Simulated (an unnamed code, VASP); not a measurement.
## PdCl4: VASP beside the unnamed code

```
Pd Cl
1.0
     5.51731   -3.32219    0.09032
     5.51731    3.32219    0.09032
    -2.74457    0.00000    4.95185
Pd Cl
1 4
Direct
  0.99984 0.00016 0.00000
  0.80886 0.29016 0.77709
  0.70984 0.19114 0.22291
  0.28974 0.80828 0.31331
  0.19172 0.71026 0.68669
```

Change from the starting cell: species swapped into the OsO4 type (C2, No. 5).

Alike in both runs: functional PBE; k mesh 3 × 3 × 2; occupations gaussian, width 0.15 eV; no spin polarisation.

The unnamed code relaxed the structure, and its values are those at the end. VASP's run is a single point on that final structure, the one shown.

|  | VASP | unnamed code |
| --- | --- | --- |
| version | VASP 6.6.1 | unnamed code |
| potentials or method | VASP PAW PBE potentials, release 64 (Pd, Cl), cutoff 520 eV | scalar-relativistic, plane waves, PAW |
| valence electrons in the cell | 38 | 46 |

|  | VASP | unnamed code | unnamed code less VASP |
| --- | --- | --- | --- |
| gap on the k mesh at the Fermi level (eV) | 0.13 | 0.12 | -0.006 |
| least direct gap on the mesh (eV) | 0.13 | 0.12 | -0.006 |
| pressure (GPa) | -0.1 | 0.1 | +0.14 |
| rms of the force components (eV/Å) | 0.011 | 0.010 | -0.0015 |

VASP's potentials hold 38 valence electrons a cell and the unnamed code's 46, so a difference there can come from the potentials and not from the codes.

The k mesh is coarse, so the values compare programs but aren't converged.

Run times:

- unnamed code: 68 s of wall time on 1 thread of an Arm Neoverse V2, started by `dft run input.yaml --threads 1 --pin off --max-ram 2560MiB --backend cpu --events-out ev --progress --plain --runs-dir out`.

Each time is that of a single run on a host shared with other jobs, which can slow it. The unnamed code's time covers its whole relaxation, of 16 steps. The unnamed code was a development build.
